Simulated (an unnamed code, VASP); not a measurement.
## Sb2Mo2I: VASP beside the unnamed code

Contents of INCAR:

```
PREC = Accurate
ENCUT = 500
EDIFF = 1E-6
ISMEAR = -1
SIGMA = 0.0264
LREAL = False
LASPH = True
NELM = 120
ALGO = Normal
ISIF = 2
LWAVE = False
LCHARG = False
GGA = PE
NBANDS = 30
GGA_COMPAT = False
```

File KPOINTS:

```
Automatic mesh
0
Gamma
  5 5 5
```

POSCAR

```
Sb2Mo2I
1.0
    0.0000000000      4.2122210000      0.0000000000
    4.2122210000      0.0000000000      0.0000000000
    2.1061100000      2.1061100000     -7.6714800000
I Mo Sb
1 2 2
Direct
    0.0000000000      0.0000000000      0.0000000000
    0.7500000000      0.2500000000      0.5000000000
    0.2500000000      0.7500000000      0.5000000000
    0.3700000000      0.3700000000      0.2600000000
    0.6300000000      0.6300000000      0.7400000000
```

Input for the unnamed code:

```yaml
crystal:
  lattice:
    - [0.0, 4.212221, 0.0]
    - [4.212221, 0.0, 0.0]
    - [2.10611, 2.10611, -7.67148]
  atoms:
    - { symbol: I, position: [0.0, 0.0, 0.0] }
    - { symbol: Mo, position: [0.75, 0.25, 0.5] }
    - { symbol: Mo, position: [0.25, 0.75, 0.5] }
    - { symbol: Sb, position: [0.37, 0.37, 0.26] }
    - { symbol: Sb, position: [0.63, 0.63, 0.74] }
  symmetry: { tolerance: 0.0003 }
kpoints:
  mp_grid: { grid: [5, 5, 5], shift: [0, 0, 0] }
magnetization:
  spin_polarized: false
scf:
  occupations: { method: fermi_dirac, width: 0.0264 }
hamiltonian:
  pseudopotentials: { kind: paw }
  xc: pbe
basis:
  ecutwfc: 420
output:
  forces: true
  stress: true
  eigenvalues: true
```

Alike in both runs: task single point; functional PBE; k mesh 5 × 5 × 5; occupations fermi-dirac, width 0.0264 eV; no spin polarisation.

|  | VASP | unnamed code |
| --- | --- | --- |
| version | VASP 6.6.1 | unnamed code |
| potentials or method | VASP PAW PBE potentials, release 64 (I, Mo_sv, Sb) | PAW plane waves |
| plane-wave cutoff (eV) | 500 | 420 |
| valence electrons in the cell | 45 | 75 |

```csv
,VASP,unnamed code,unnamed code less VASP
gap on the k mesh at the Fermi level (eV),none,none,-
pressure (GPa),-3.7,-3.7,+0.03
"traceless stress, the component that is largest in VASP (GPa)",7.51,7.48,-0.029
rms of the force components (eV/Å),0.116,0.120,+0.0041
```

Atom by atom the forces differ by 0.004 eV/Å (rms over components). A gap of «none» marks a metal or a gap that the smearing closes. With one functional, cell and mesh, what is left measures potentials, basis and numerics. VASP's potentials hold 45 valence electrons a cell and the unnamed code's 75, so a difference there can come from the potentials and not from the codes.

Spin-orbit coupling is off throughout.

Run times:

- unnamed code: 6.2 s of wall time on 1 thread of an Arm Neoverse V2, started by `dft run input.yaml --threads 1 --pin off --max-ram 2560MiB --backend cpu --events-out ev --progress --plain --runs-dir out`.

Each time is that of a single run on a shared host, so it is rough. A run may also have computed things that aren't shown. The unnamed code was a development build.
